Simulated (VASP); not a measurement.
# B3Se (Pm-3m) in VASP: single point with PBEsol

Aim: the single point of B3Se with PBEsol.

Program: VASP 6.6.1. These are calculated values, not measurements. Logs are shortened: lines on timing, memory, paths and dates and some standing lists are left out, and cuts for length are marked.

## 1. The cell of the first run

It takes space group Pm-3m (No. 221, cubic). The conventional cell has a = 3.781 Å, b = 3.781 Å, c = 3.781 Å, α = 90.00°, β = 90.00°, γ = 90.00°. B (site symmetry 4/mmm) has 8 B at 2.67 Å and 4 Se at 2.67 Å within 3.5 Å. Se (site symmetry m-3m) has 12 B at 2.67 Å within 3.5 Å.

## 2. Single point, PBEsol (In replaced by B, lengths x 0.809, strained)

INCAR reads:

```
PREC = Accurate
ENCUT = 500
EDIFF = 1E-6
ISMEAR = 0
SIGMA = 0.1
LREAL = F
LASPH = T
NELM = 120
ALGO = Normal
ISIF = 2
LWAVE = F
LCHARG = F
GGA = PS
NBANDS = 16
GGA_COMPAT = F
```

KPOINTS reads:

```
regular mesh
0
Gamma
  12 12 12
```

POSCAR reads:

```
B3Se
1.0
    3.7806078007      0.0000000000      0.0000000000
    0.0000000000      3.7806078007      0.0000000000
    0.0000000000      0.0000000000      3.7806078007
B Se
3 1
Direct
    0.0000000000      0.5000000000      0.5000000000
    0.5000000000      0.0000000000      0.5000000000
    0.5000000000      0.5000000000      0.0000000000
    0.0000000000      0.0000000000      0.0000000000
```

Potentials or basis: VASP PAW PBE potentials, release 64 (B, Se).

Launch:

```
cat potpaw_PBE.64/B/POTCAR potpaw_PBE.64/Se/POTCAR > POTCAR
mpirun -np 1 vasp_std > vasp.out
```

OUTCAR:

```text
PREC = Accurate
   ENCUT = 500
   EDIFF = 1E-6
   ISMEAR = 0
   LREAL = F
   LASPH = T
   NELM = 120
   ISIF = 2
   GGA = PS

 ion  position               nearest neighbor table
   1  0.000  0.500  0.500-
   2  0.500  0.000  0.500-
   3  0.500  0.500  0.000-
   4  0.000  0.000  0.000-

  LATTYP: Found a simple cubic cell.
 ALAT       =     3.7806078007

  Lattice vectors:

 A1 = (   3.7806078007,   0.0000000000,   0.0000000000)
 A2 = (   0.0000000000,   3.7806078007,   0.0000000000)
 A3 = (   0.0000000000,   0.0000000000,   3.7806078007)

Analysis of symmetry for initial positions (statically):
=====================================================================
 Subroutine PRICEL returns:
 Original cell was already a primitive cell.

 Routine SETGRP: Setting up the symmetry group for a
 simple cubic supercell.

 Subroutine GETGRP returns: Found 48 space group operations
 (whereof 48 operations were pure point group operations)
 out of a pool of 48 trial point group operations.

The static configuration has the point symmetry O_h .

Analysis of symmetry for dynamics (positions and initial velocities):
=====================================================================
 Subroutine PRICEL returns:
 Original cell was already a primitive cell.

 Routine SETGRP: Setting up the symmetry group for a
 simple cubic supercell.

 Subroutine GETGRP returns: Found 48 space group operations
 (whereof 48 operations were pure point group operations)
 out of a pool of 48 trial point group operations.

The dynamic configuration has the point symmetry O_h .

 Subroutine INISYM returns: Found 48 space group operations
 (whereof 48 operations are pure point group operations),
 and found     1 'primitive' translations

----------------------------------------------------------------------------------------

                                     Primitive cell

  volume of cell :      54.0362

  direct lattice vectors                    reciprocal lattice vectors
     3.780607801  0.000000000  0.000000000     0.264507733  0.000000000  0.000000000
     0.000000000  3.780607801  0.000000000     0.000000000  0.264507733  0.000000000
     0.000000000  0.000000000  3.780607801     0.000000000  0.000000000  0.264507733

  length of vectors
     3.780607801  3.780607801  3.780607801     0.264507733  0.264507733  0.264507733

  position of ions in fractional coordinates (direct lattice)
     0.000000000  0.500000000  0.500000000
     0.500000000  0.000000000  0.500000000
     0.500000000  0.500000000  0.000000000
     0.000000000  0.000000000  0.000000000

  ion indices of the primitive-cell ions
   primitive index   ion index
                 1           1
                 2           2
                 3           3
                 4           4

----------------------------------------------------------------------------------------

 KPOINTS: regular mesh

Automatic generation of k-mesh.
 Grid dimensions read from file:
 generate k-points for:   12   12   12

 Generating k-lattice:

  Cartesian coordinates                     Fractional coordinates (reciprocal lattice)
     0.022042311  0.000000000  0.000000000     0.083333333  0.000000000  0.000000000
     0.000000000  0.022042311  0.000000000     0.000000000  0.083333333  0.000000000
     0.000000000  0.000000000  0.022042311     0.000000000  0.000000000  0.083333333

  Length of vectors
     0.022042311  0.022042311  0.022042311

  Shift w.r.t. Gamma in fractional coordinates (k-lattice)
     0.000000000  0.000000000  0.000000000

 Subroutine IBZKPT returns following result:
 ===========================================

 Found     84 irreducible k-points:

 Following reciprocal coordinates:
            Coordinates               Weight
  0.000000  0.000000  0.000000      1.000000
  0.083333  0.000000  0.000000      6.000000
  0.166667  0.000000  0.000000      6.000000
  0.250000  0.000000  0.000000      6.000000
  0.333333  0.000000  0.000000      6.000000
  0.416667  0.000000  0.000000      6.000000
[... 16 lines left out ...]
  0.333333  0.333333  0.000000     12.000000
  0.416667  0.333333  0.000000     24.000000
 [... further k-points ...]
   k-points           NKPTS =     84   k-points in BZ     NKDIM =     84   number of bands    NBANDS=     16
   number of dos      NEDOS =    301   number of ions     NIONS =      4
   total plane-waves  NPLWV =  21952
   dimension x,y,z NGX =    28 NGY =   28 NGZ =   28
   dimension x,y,z NGXF=    56 NGYF=   56 NGZF=   56
   ions per type =               3   1
   NGX,Y,Z   is equivalent  to a cutoff of  12.31, 12.31, 12.31 a.u.
   NGXF,Y,Z  is equivalent  to a cutoff of  24.63, 24.63, 24.63 a.u.
 SYSTEM =  unknown system
   PREC   = accura    normal or accurate (medium, high low for compatibility)
   ISTART =      0    job   : 0-new  1-cont  2-samecut
   ICHARG =      2    charge: 1-file 2-atom 10-const
   ISPIN  =      1    spin polarized calculation?
   LNONCOLLINEAR =      F non collinear calculations
   LSORBIT =      F    spin-orbit coupling
   LASPH  =      T    aspherical Exc in radial PAW
   ENCUT  =  500.0 eV  36.75 Ry    6.06 a.u.   6.89  6.89  6.89*2*pi/ulx,y,z
   NELM   =    120;   NELMIN=  2; NELMDL= -5     # of ELM steps
   EDIFF  = 0.1E-05   stopping-criterion for ELM
   LREAL  =      F    real-space projection
   EDIFFG = 0.1E-04   stopping-criterion for IOM
   NSW    =      0    number of steps for IOM
   IBRION =     -1    ionic relax: 0-MD 1-quasi-New 2-CG
   NFREE  =      0    steps in history (QN), initial steepest desc. (CG)
   ISIF   =      2    stress and relaxation
   ISYM   =      2    0-nonsym 1-usesym 2-fastsym
   POTIM  = 0.5000    time-step for ionic-motion
   TEBEG  =    0.0;   TEEND  =   0.0 temperature during run
   PSTRESS=    0.0 pullay stress
   NELECT =      15.0000    total number of electrons
   NUPDOWN=      -1.0000    fix difference up-down
   EMIN   =  10.00;   EMAX   =-10.00  energy-range for DOS
   EFERMI =   0.00;   METHOD = LEGACY
   ISMEAR =     0;   SIGMA  =   0.10  broadening in eV -4-tet -1-fermi 0-gaus
   EFERMI_NEDOS =   21; number of points for ismear=-14 and -15
   IALGO  =     38    algorithm
   IMIX   =      4    mixing-type and parameters
     AMIX     =   0.40;   BMIX     =  1.00
     AMIX_MAG =   1.60;   BMIX_MAG =  1.00
  volume/ion in A,a.u.               =      13.51        91.16
  Fermi-wavevector in a.u.,A,eV,Ry     =   1.067932  2.018099 15.517157  1.140479
  Thomas-Fermi vector in A             =   2.203564
   LORBIT       =      0    0 simple, 1 ext, 2 COOP (PROOUT), +10 PAW based schemes
   GGA     = PS    functional components
   LHFCALC =     F    Hartree Fock is set to
   AEXX    =    0.0000 exact exchange contribution
   IVDW    =     0    specifies the selected vdW correction
   LEPSILON=     F    determine dielectric tensor
   LRPA    =     F    only Hartree local field effects (RPA)
 non-spin polarized calculation
 Gauss-broadening in eV      SIGMA  =   0.10
  energy-cutoff  :      500.00
  volume of cell :       54.04
 maximum number of plane-waves:      1406
 NGX is ok and might be reduce to    28

 number of electron      14.9999998 magnetization

 Free energy of the ion-electron system (eV)
  ---------------------------------------------------
  ext. energy  EPLUGINS =         0.00000000
  ---------------------------------------------------
  free energy    TOTEN  =       -15.35641138 eV

  energy without entropy =      -15.34842883  energy(sigma->0) =      -15.35242010

 E-fermi :   4.5682     XC(G=0): -10.6082

 val. band max:        4.5658630656   @ k =   0.3333   0.1667   0.1667
 cond. band min:       4.6220927998   @ k =   0.2500   0.2500   0.0000
 fundamental gap:      0.0562297342
 Fermi energy:         4.5681940177

 k-point     1 :       0.0000    0.0000    0.0000
  band No.  band energies     occupation
      1     -10.7783      2.00000
      2      -2.1295      2.00000
      3      -0.2719      2.00000
      4      -0.2719      2.00000
      5      -0.2719      2.00000
      6       1.8678      2.00000
[... 8 lines left out ...]
     15      11.9015      0.00000
     16      11.9015      0.00000

 k-point     2 :       0.0833    0.0000    0.0000
  band No.  band energies     occupation
      1     -10.7360      2.00000
      2      -2.4296      2.00000
      3      -0.3732      2.00000
      4      -0.2113      2.00000
      5      -0.2113      2.00000
      6       1.9141      2.00000
[... 8 lines left out ...]
     15      11.7665      0.00000
     16      11.8048      0.00000

 k-point     3 :       0.1667    0.0000    0.0000
  band No.  band energies     occupation
      1     -10.6142      2.00000
      2      -3.1517      2.00000
      3      -0.4082      2.00000
      4      -0.0320      2.00000
      5      -0.0320      2.00000
      6       2.0511      2.00000
[... 8 lines left out ...]
     15      11.4009      0.00000
     16      11.5250      0.00000

 k-point     4 :       0.2500    0.0000    0.0000
  band No.  band energies     occupation
      1     -10.4304      2.00000
      2      -3.9736      2.00000
      3      -0.3087      2.00000
      4       0.2566      2.00000
      5       0.2566      2.00000
      6       2.2705      2.00000
[... 8 lines left out ...]
     15      10.8829      0.00000
     16      11.0792      0.00000
[... 324 lines left out ...]
 k-point    22 :       0.5000    0.2500    0.0000
  band No.  band energies     occupation
      1      -9.6718      2.00000
      2      -4.8310      2.00000
      3      -2.2682      2.00000
      4      -0.2238      2.00000
      5       1.6997      2.00000
      6       2.4415      2.00000
[... 8 lines left out ...]
     15      10.0220      0.00000
     16      10.3596      0.00000

 k-point    23 :       0.3333    0.3333    0.0000
  band No.  band energies     occupation
      1      -9.7139      2.00000
      2      -4.1478      2.00000
      3      -3.1552      2.00000
      4      -0.2294      2.00000
      5       1.5008      2.00000
      6       2.3753      2.00000
[... 8 lines left out ...]
     15       8.8038      0.00000
     16      11.4523      0.00000

 k-point    24 :       0.4167    0.3333    0.0000
  band No.  band energies     occupation
      1      -9.5592      2.00000
      2      -4.3044      2.00000
      3      -3.1234      2.00000
      4      -0.9159      2.00000
      5       1.8608      2.00000
      6       2.6910      2.00000
[... 8 lines left out ...]
     15       9.5086      0.00000
     16      11.1044      0.00000

 [... further k-points ...]

------------------------ aborting loop because EDIFF is reached ----------------------------------------

  FORCE on cell =-STRESS in cart. coord.  units (eV):
  Direction    XX          YY          ZZ          XY          YZ          ZX
  --------------------------------------------------------------------------------------
  -------------------------------------------------------------------------------------
  Total       -5.9580493     -5.9580493     -5.9580493      0.0000000     -0.0000000     -0.0000000
  in kB     -176.6565714   -176.6565714   -176.6565714      0.0000000     -0.0000000     -0.0000000
  external PRESSURE =    -176.6565714 kB  Pullay stress =       0.0000000 kB

 VOLUME and BASIS-vectors are now :
 -----------------------------------------------------------------------------
  energy-cutoff  :      500.00
  volume of cell :       54.04
      direct lattice vectors                 reciprocal lattice vectors
     3.780607801  0.000000000  0.000000000     0.264507733  0.000000000  0.000000000
     0.000000000  3.780607801  0.000000000     0.000000000  0.264507733  0.000000000
     0.000000000  0.000000000  3.780607801     0.000000000  0.000000000  0.264507733

 POSITION                                       TOTAL-FORCE (eV/Angst)
 -----------------------------------------------------------------------------------
      0.00000      1.89030      1.89030         0.000000      0.000000      0.000000
      1.89030      0.00000      1.89030         0.000000      0.000000      0.000000
      1.89030      1.89030      0.00000         0.000000      0.000000      0.000000
      0.00000      0.00000      0.00000         0.000000      0.000000      0.000000
 -----------------------------------------------------------------------------------
    total drift:                                0.000000      0.000000      0.000000

  FREE ENERGIE OF THE ION-ELECTRON SYSTEM (eV)
  ---------------------------------------------------
  free  energy   TOTEN  =       -15.3564113783 eV

  energy  without entropy=      -15.3484288298  energy(sigma->0) =      -15.35242010
```

Wall time 61 s (1 thread of Intel Xeon 8481C, shared host); peak memory 0.19 GiB.

Results:

```yaml
Free_energy: -15.3564 eV
Pressure: -17.7 GPa
Band_gap_on_the_k_mesh: zero (an odd number of electrons rules out a gap without spin polarisation)
```

Caveat: the cell differs from its parent crystal (In replaced by B, lengths x 0.809, strained); the cell stands under tension; the PAW data sets were made with another functional, which shifts forces and pressure a little; an odd number of electrons without spin polarisation forces a metal; a magnetic or distorted state may lie lower.

The gap in the log of VASP goes by the Fermi energy; the results here count the filled bands.